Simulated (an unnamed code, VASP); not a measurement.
AlNi3: VASP beside the unnamed code

File POSCAR:

```
AlNi3
1.0
    0.0000000000      3.0120304117      2.8018887551
    2.5917470985      0.0000000000      2.8018887551
    2.5917470985      3.0120304117      0.0000000000
Al Ni
1 3
Direct
    0.5000000000      0.5000000000      0.5000000000
    0.2500000000      0.2500000000      0.2500000000
    0.0000000000      0.0000000000      0.0000000000
    0.7500000000      0.7500000000      0.7500000000
```

INCAR.step1

```
PREC = Accurate
ENCUT = 520
ISMEAR = 0
SIGMA = 0.15
LREAL = False
LASPH = True
NELM = 100
NBANDS = 24
GGA = PE
ALGO = Normal
EDIFF = 1E-4
LWAVE = True
LCHARG = False
```

File INCAR.step2:

```
PREC = Accurate
ENCUT = 520
EDIFF = 1E-6
ISMEAR = 0
SIGMA = 0.15
LREAL = False
LASPH = True
NELM = 100
ALGO = Normal
ISIF = 2
LWAVE = False
LCHARG = False
METAGGA = R2SCAN
LMIXTAU = True
NBANDS = 24
ISTART = 1
```

The input KPOINTS:

```
Automatic mesh
0
Gamma
  14 14 14
```

Input for the unnamed code:

```yaml
crystal:
  lattice:
    - [0.0, 3.0120304117, 2.8018887551]
    - [2.5917470985, 0.0, 2.8018887551]
    - [2.5917470985, 3.0120304117, 0.0]
  atoms:
    - { symbol: Al, position: [0.5, 0.5, 0.5] }
    - { symbol: Ni, position: [0.25, 0.25, 0.25] }
    - { symbol: Ni, position: [0.0, 0.0, 0.0] }
    - { symbol: Ni, position: [0.75, 0.75, 0.75] }
basis:
  ecutwfc: 500
kpoints:
  mp_grid: { grid: [14, 14, 14] }
hamiltonian:
  xc: r2scan
scf:
  occupations: { method: gaussian, width: 0.15 }
output:
  forces: true
  stress: true
  eigenvalues: true
```

Change from the starting cell: strain -0.0750 x Voigt [1, -1, 0, 0, 0, 0], atoms carried along.

Alike in both runs: task single point; functional r2SCAN; k mesh 14 × 14 × 14; occupations gaussian, width 0.15 eV; no spin polarisation.

|  | VASP | unnamed code |
| --- | --- | --- |
| version | VASP 6.6.1 | unnamed code |
| potentials or method | VASP PAW PBE potentials, release 64 (Al, Ni) | scalar-relativistic, plane waves, PAW |
| plane-wave cutoff (eV) | 520 | 500 |
| valence electrons in the cell | 33 | 57 |

|  | VASP | unnamed code | unnamed code less VASP |
| --- | --- | --- | --- |
| gap on the k mesh at the Fermi level (eV) | none | none | - |
| pressure (GPa) | 1.8 | 1.7 | -0.17 |
| traceless stress, the component that is largest in VASP (GPa) | -3.78 | -3.78 | -0.010 |

VASP's potentials were made for PBE, not for r2SCAN. A gap of «none» marks a metal or a gap that the smearing closes. The functional is the same, so the differences come from potentials, cutoffs and numerics. VASP's potentials hold 33 valence electrons a cell and the unnamed code's 57, so a difference there can come from the potentials and not from the codes.

Run times:

|  | VASP | unnamed code |
| --- | --- | --- |
| wall time | not given | 70 s |
| run on | 1 core | 1 thread |
| processor | Intel Xeon 6975P-C (Granite Rapids) | Arm Neoverse V2 |
| launch command | `mpirun -np 1 vasp_std > vasp.out` | `dft run input.yaml --threads 1 --pin off --max-ram 2560MiB --backend cpu --events-out ev --progress --plain --runs-dir out` |

Each time is that of a single run on a shared host, so it is rough. A run may also have computed things that aren't shown. The unnamed code was a development build. These times show the scale of the cost.
